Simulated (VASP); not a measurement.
## Tc: electric field gradients with LDA

Crystal: Tc.

```xyz
2
Lattice="2.7937 0.0000 0.0000 -1.3969 2.4194 0.0000 0.0000 0.0000 4.4843" Properties=species:S:1:pos:R:3 pbc="T T T"
Tc    0.0000    1.6130    1.1211
Tc    1.3969    0.8065    3.3632
```

```yaml
Program: VASP 6.6.1
Task: electric field gradients
Functional: LDA
Potentials_or_basis: VASP PAW LDA potentials, release 64 (Tc_pv)
Cutoff: 400 eV
k_mesh: 17 × 17 × 9
Occupations: fermi-dirac, width 0.08 eV
Spin: no spin polarisation
Dipole_correction: no
Further_INCAR_settings: ALGO = Normal; EDIFF = 1e-08; NBANDS = 20
```

The pressure is -27.4 GPa, the band gap on the k mesh is zero (bands 13 and 14 overlap by 2.80 eV) and the largest electric field gradient by atom is Tc -16.4 V/Å².

Stress tensor (GPa, compression positive):
```
-26.77   0.00   0.00
  0.00 -26.77   0.00
  0.00   0.00 -28.57
```

Levels at points of the mesh, in eV from the Fermi level:
| k point | band 10 | band 11 | band 12 | band 13 | band 14 | band 15 | band 16 | band 17 |
| --- | --- | --- | --- | --- | --- | --- | --- | --- |
| (0.00, 0.00, 0.00) | -1.41 | -1.36 | -0.76 | -0.76 | -0.10 | -0.10 | 1.56 | 2.36 |

Electric field gradients, principal values (V/Å²):
| atom | least | middle | greatest (by size) |
| --- | --- | --- | --- |
| 1 Tc | 8.218 | 8.219 | -16.438 |
| 2 Tc | 8.218 | 8.219 | -16.438 |

Wall time 48 s on 1 thread of Intel Xeon 8481C, on a shared host, peak memory 0.16 GiB.

Caveat: the cell stands under tension; without QUAD_EFG the Cq values of the log hold for a quadrupole moment of 1 mb, not for the nuclei.
